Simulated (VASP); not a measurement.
# Ba in VASP: single point with PBE

Aim: the single point of Ba with PBE.

Everything below comes from runs of VASP 6.6.1. Logs are shortened: lines on timing, memory, paths and dates and some standing lists are left out, and cuts for length are marked.

### Step 1. The cell of the first run

The cell holds a sublattice, 1 atom: a = 4.169 Å, b = 4.169 Å, c = 4.151 Å, α = 90.00°, β = 90.00°, γ = 90.00°.

### Step 2. Single point, PBE

INCAR

```
SYSTEM = Ba
  PREC = Accurate
  ENCUT = 400
  EDIFF = 1E-6
  ISMEAR = 0
  SIGMA = 0.1
  LREAL = .FALSE.
  LASPH = .TRUE.
  NELM = 120
  ALGO = Normal
  ISIF = 2
  LWAVE = .FALSE.
  LCHARG = .FALSE.
  GGA = PE
  NBANDS = 11
  GGA_COMPAT = .FALSE.
```

KPOINTS

```
regular mesh
0
G
  6 6 6
  0 0 0
```

POSCAR

```
Ba
1.0
    4.1690040000      0.0000000000      0.0000000000
    0.0000000000      4.1690040000      0.0000000000
    0.0000000000      0.0000000000      4.1512080000
Ba
1
Direct
    0.0000000000      0.0000000000      0.0000000000
```

Potentials or basis: VASP PAW PBE potentials, release 64 (Ba_sv).

Command:

```
$ cat potpaw_PBE.64/Ba_sv/POTCAR > POTCAR
$ mpirun -np 1 vasp_std > vasp.out
```

OUTCAR:

```text
SYSTEM = Ba
   PREC = Accurate
   ENCUT = 400
   EDIFF = 1E-6
   ISMEAR = 0
   LREAL = .FALSE.
   LASPH = .TRUE.
   NELM = 120
   ISIF = 2
   GGA = PE

 ion  position               nearest neighbor table
   1  0.000  0.000  0.000-

  LATTYP: Found a simple tetragonal cell.
 ALAT       =     4.1690040000
 C/A-ratio  =     0.9957313545

  Lattice vectors:

 A1 = (   4.1690040000,   0.0000000000,   0.0000000000)
 A2 = (   0.0000000000,   4.1690040000,   0.0000000000)
 A3 = (   0.0000000000,   0.0000000000,   4.1512080000)

Analysis of symmetry for initial positions (statically):
=====================================================================
 Subroutine PRICEL returns:
 Original cell was already a primitive cell.

 Routine SETGRP: Setting up the symmetry group for a
 simple tetragonal supercell.

 Subroutine GETGRP returns: Found 16 space group operations
 (whereof 16 operations were pure point group operations)
 out of a pool of 16 trial point group operations.

The static configuration has the point symmetry D_4h.

Analysis of symmetry for dynamics (positions and initial velocities):
=====================================================================
 Subroutine PRICEL returns:
 Original cell was already a primitive cell.

 Routine SETGRP: Setting up the symmetry group for a
 simple tetragonal supercell.

 Subroutine GETGRP returns: Found 16 space group operations
 (whereof 16 operations were pure point group operations)
 out of a pool of 16 trial point group operations.

The dynamic configuration has the point symmetry D_4h.

 Subroutine INISYM returns: Found 16 space group operations
 (whereof 16 operations are pure point group operations),
 and found     1 'primitive' translations

----------------------------------------------------------------------------------------

                                     Primitive cell

  volume of cell :      72.1505

  direct lattice vectors                    reciprocal lattice vectors
     4.169004000  0.000000000  0.000000000     0.239865445  0.000000000  0.000000000
     0.000000000  4.169004000  0.000000000     0.000000000  0.239865445  0.000000000
     0.000000000  0.000000000  4.151208000     0.000000000  0.000000000  0.240893735

  length of vectors
     4.169004000  4.169004000  4.151208000     0.239865445  0.239865445  0.240893735

  position of ions in fractional coordinates (direct lattice)
     0.000000000  0.000000000  0.000000000

  ion indices of the primitive-cell ions
   primitive index   ion index
                 1           1

----------------------------------------------------------------------------------------

 KPOINTS: regular mesh

Automatic generation of k-mesh.
 Grid dimensions read from file:
 generate k-points for:    6    6    6

 Generating k-lattice:

  Cartesian coordinates                     Fractional coordinates (reciprocal lattice)
     0.039977574  0.000000000  0.000000000     0.166666667  0.000000000  0.000000000
     0.000000000  0.039977574  0.000000000     0.000000000  0.166666667  0.000000000
     0.000000000  0.000000000  0.040148956     0.000000000  0.000000000  0.166666667

  Length of vectors
     0.039977574  0.039977574  0.040148956

  Shift w.r.t. Gamma in fractional coordinates (k-lattice)
     0.000000000  0.000000000  0.000000000

 Subroutine IBZKPT returns following result:
 ===========================================

 Found     40 irreducible k-points:

 Following reciprocal coordinates:
            Coordinates               Weight
  0.000000  0.000000  0.000000      1.000000
  0.166667  0.000000  0.000000      4.000000
  0.333333  0.000000  0.000000      4.000000
  0.500000  0.000000  0.000000      2.000000
  0.166667  0.166667  0.000000      4.000000
  0.333333  0.166667  0.000000      8.000000
[... 16 lines left out ...]
  0.333333  0.000000  0.333333      8.000000
  0.500000  0.000000  0.333333      4.000000
 [... further k-points ...]
   k-points           NKPTS =     40   k-points in BZ     NKDIM =     40   number of bands    NBANDS=     11
   number of dos      NEDOS =    301   number of ions     NIONS =      1
   total plane-waves  NPLWV =  21952
   dimension x,y,z NGX =    28 NGY =   28 NGZ =   28
   dimension x,y,z NGXF=    56 NGYF=   56 NGZF=   56
   ions per type =               1
   NGX,Y,Z   is equivalent  to a cutoff of  11.17, 11.17, 11.21 a.u.
   NGXF,Y,Z  is equivalent  to a cutoff of  22.33, 22.33, 22.43 a.u.
 SYSTEM =  Ba
   PREC   = accura    normal or accurate (medium, high low for compatibility)
   ISTART =      0    job   : 0-new  1-cont  2-samecut
   ICHARG =      2    charge: 1-file 2-atom 10-const
   ISPIN  =      1    spin polarized calculation?
   LNONCOLLINEAR =      F non collinear calculations
   LSORBIT =      F    spin-orbit coupling
   LASPH  =      T    aspherical Exc in radial PAW
   ENCUT  =  400.0 eV  29.40 Ry    5.42 a.u.   6.80  6.80  6.77*2*pi/ulx,y,z
   NELM   =    120;   NELMIN=  2; NELMDL= -5     # of ELM steps
   EDIFF  = 0.1E-05   stopping-criterion for ELM
   LREAL  =      F    real-space projection
   EDIFFG = 0.1E-04   stopping-criterion for IOM
   NSW    =      0    number of steps for IOM
   IBRION =     -1    ionic relax: 0-MD 1-quasi-New 2-CG
   NFREE  =      0    steps in history (QN), initial steepest desc. (CG)
   ISIF   =      2    stress and relaxation
   ISYM   =      2    0-nonsym 1-usesym 2-fastsym
   POTIM  = 0.5000    time-step for ionic-motion
   TEBEG  =    0.0;   TEEND  =   0.0 temperature during run
   PSTRESS=    0.0 pullay stress
   NELECT =      10.0000    total number of electrons
   NUPDOWN=      -1.0000    fix difference up-down
   EMIN   =  10.00;   EMAX   =-10.00  energy-range for DOS
   EFERMI =   0.00;   METHOD = LEGACY
   ISMEAR =     0;   SIGMA  =   0.10  broadening in eV -4-tet -1-fermi 0-gaus
   EFERMI_NEDOS =   21; number of points for ismear=-14 and -15
   IALGO  =     38    algorithm
   IMIX   =      4    mixing-type and parameters
     AMIX     =   0.40;   BMIX     =  1.00
     AMIX_MAG =   1.60;   BMIX_MAG =  1.00
  volume/ion in A,a.u.               =      72.15       486.90
  Fermi-wavevector in a.u.,A,eV,Ry     =   0.847218  1.601010  9.765965  0.717778
  Thomas-Fermi vector in A             =   1.962689
   LORBIT       =      0    0 simple, 1 ext, 2 COOP (PROOUT), +10 PAW based schemes
   GGA     = PE    functional components
   LHFCALC =     F    Hartree Fock is set to
   AEXX    =    0.0000 exact exchange contribution
   IVDW    =     0    specifies the selected vdW correction
   LEPSILON=     F    determine dielectric tensor
   LRPA    =     F    only Hartree local field effects (RPA)
 non-spin polarized calculation
 Gauss-broadening in eV      SIGMA  =   0.10
  energy-cutoff  :      400.00
  volume of cell :       72.15
 maximum number of plane-waves:      1341
 NGX is ok and might be reduce to    28
   NGX = 13   NGY = 13   NGZ = 13

 number of electron      10.0000000 magnetization

 number of electron       9.9999996 magnetization

 Free energy of the ion-electron system (eV)
  ---------------------------------------------------
  ext. energy  EPLUGINS =         0.00000000
  ---------------------------------------------------
  free energy    TOTEN  =        -1.55993875 eV

  energy without entropy =       -1.55159269  energy(sigma->0) =       -1.55576572

 E-fermi :   1.1796     XC(G=0):  -6.9708

 val. band max:        1.1706350776   @ k =   0.1667   0.1667   0.5000
 cond. band min:       1.2001570561   @ k =   0.5000   0.1667   0.1667
 fundamental gap:      0.0295219785
 Fermi energy:         1.1795659302

 k-point     1 :       0.0000    0.0000    0.0000
  band No.  band energies     occupation
      1     -28.1892      2.00000
      2     -13.1372      2.00000
      3     -13.1372      2.00000
      4     -13.1293      2.00000
      5      -1.3688      2.00000
      6       1.2781      0.16354
      7       1.2796      0.15708
      8       5.3049      0.00000
      9       5.3281      0.00000
     10       5.3281      0.00000
     11       7.8748      0.00000

 k-point     2 :       0.1667    0.0000    0.0000
  band No.  band energies     occupation
      1     -28.1816      2.00000
      2     -13.2530      2.00000
      3     -13.1273      2.00000
      4     -13.1194      2.00000
      5      -1.0344      2.00000
      6       1.3840      0.00385
      7       1.5671      0.00000
      8       4.6392      0.00000
      9       4.6693      0.00000
     10       5.3763      0.00000
     11       6.7257      0.00000

 k-point     3 :       0.3333    0.0000    0.0000
  band No.  band energies     occupation
      1     -28.1662      2.00000
      2     -13.4733      2.00000
      3     -13.1073      2.00000
      4     -13.0996      2.00000
      5      -0.2542      2.00000
      6       1.6209      0.00000
      7       1.9006      0.00000
      8       3.8053      0.00000
      9       3.8391      0.00000
     10       5.4768      0.00000
     11       6.1031      0.00000

 k-point     4 :       0.5000    0.0000    0.0000
  band No.  band energies     occupation
      1     -28.1584      2.00000
      2     -13.5783      2.00000
      3     -13.0973      2.00000
      4     -13.0896      2.00000
      5       0.3348      2.00000
      6       1.6482      0.00000
      7       1.7564      0.00000
      8       3.4895      0.00000
      9       3.5241      0.00000
     10       5.5293      0.00000
     11       6.8256      0.00000
[... 239 lines left out ...]
 k-point    22 :       0.1667    0.0000    0.3333
  band No.  band energies     occupation
      1     -28.1574      2.00000
      2     -13.4643      2.00000
      3     -13.2174      2.00000
      4     -13.0965      2.00000
      5       0.0621      2.00000
      6       1.7055      0.00000
      7       2.1062      0.00000
      8       3.4173      0.00000
      9       3.8778      0.00000
     10       4.9000      0.00000
     11       6.5154      0.00000

 k-point    23 :       0.3333    0.0000    0.3333
  band No.  band energies     occupation
      1     -28.1423      2.00000
      2     -13.4389      2.00000
      3     -13.4276      2.00000
      4     -13.0773      2.00000
      5       0.5579      2.00000
      6       1.4287      0.00043
      7       3.0655      0.00000
      8       3.2356      0.00000
      9       4.0015      0.00000
     10       4.1736      0.00000
     11       6.7028      0.00000

 k-point    24 :       0.5000    0.0000    0.3333
  band No.  band energies     occupation
      1     -28.1347      2.00000
      2     -13.5318      2.00000
      3     -13.4224      2.00000
      4     -13.0676      2.00000
      5       0.6789      2.00000
      6       1.3861      0.00349
      7       3.1597      0.00000
      8       3.7589      0.00000
      9       3.7840      0.00000
     10       4.1832      0.00000
     11       6.6229      0.00000

 [... further k-points ...]

------------------------ aborting loop because EDIFF is reached ----------------------------------------

  FORCE on cell =-STRESS in cart. coord.  units (eV):
  Direction    XX          YY          ZZ          XY          YZ          ZX
  --------------------------------------------------------------------------------------
  -------------------------------------------------------------------------------------
  Total       -0.3733779     -0.3733779     -0.3352825      0.0000000     -0.0000000      0.0000000
  in kB       -8.2912505     -8.2912505     -7.4453019      0.0000000     -0.0000000      0.0000000
  external PRESSURE =      -8.0092676 kB  Pullay stress =       0.0000000 kB

 VOLUME and BASIS-vectors are now :
 -----------------------------------------------------------------------------
  energy-cutoff  :      400.00
  volume of cell :       72.15
      direct lattice vectors                 reciprocal lattice vectors
     4.169004000  0.000000000  0.000000000     0.239865445  0.000000000  0.000000000
     0.000000000  4.169004000  0.000000000     0.000000000  0.239865445  0.000000000
     0.000000000  0.000000000  4.151208000     0.000000000  0.000000000  0.240893735

 POSITION                                       TOTAL-FORCE (eV/Angst)
 -----------------------------------------------------------------------------------
      0.00000      0.00000      0.00000         0.000000      0.000000      0.000000
 -----------------------------------------------------------------------------------
    total drift:                               -0.000000      0.000000     -0.000000

  FREE ENERGIE OF THE ION-ELECTRON SYSTEM (eV)
  ---------------------------------------------------
  free  energy   TOTEN  =        -1.5599387520 eV

  energy  without entropy=       -1.5515926934  energy(sigma->0) =       -1.55576572
```

It took 15 s on 1 thread of Intel Xeon Platinum 8488C (Sapphire Rapids), shared host; peak memory 0.16 GiB.

Results:

```
Free energy            : -1.5599 eV
Pressure               : -0.8 GPa
Band gap on the k mesh : zero (bands 5 and 6 overlap by 0.03 eV)
```

Caveat: spin-orbit coupling is left out, which moves the levels of the heavy elements.
